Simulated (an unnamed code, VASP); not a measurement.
# Two plane-wave programs on ZnCu2

```
CELL_PARAMETERS angstrom
2.53758 -0.01160 -0.03506
-1.27883 2.21564 0.01159
-0.08539 -0.01669 6.31011
ATOMIC_POSITIONS crystal
Zn 0.99894 0.00268 0.00943
Cu 0.31543 0.62798 0.66921
Cu 0.66589 0.34889 0.34264
```

Change from the starting cell: kmesh displaced: [8, 8, 4] Gamma-centred.

Alike in both runs: task single point; functional PBEsol; k mesh 8 × 8 × 4; occupations gaussian, width 0.1 eV; no spin polarisation.

```csv
,VASP,unnamed code
version,VASP 6.6.1,unnamed code
potentials or method,"VASP PAW PBE potentials, release 64 (Zn, Cu), cutoff 520 eV","scalar-relativistic, plane waves, PAW"
valence electrons in the cell,34,50
```

The unnamed code gave:

- gap on the k mesh at the Fermi level (eV): none
- pressure (GPa): 3.0
- traceless stress, the component that is largest in VASP (GPa): -1.91
- rms of the force components (eV/Å): 0.085

Q: What did VASP give for the same quantities?

A: gap on the k mesh at the Fermi level (eV): none; pressure (GPa): 4.0; traceless stress, the component that is largest in VASP (GPa): -1.81; rms of the force components (eV/Å): 0.088.

VASP's potentials were made for PBE, not for PBEsol. Atom by atom the forces differ by 0.008 eV/Å (rms over components). A gap of «none» marks a metal or a gap that the smearing closes. VASP's potentials hold 34 valence electrons a cell and the unnamed code's 50, so a difference there can come from the potentials and not from the codes.
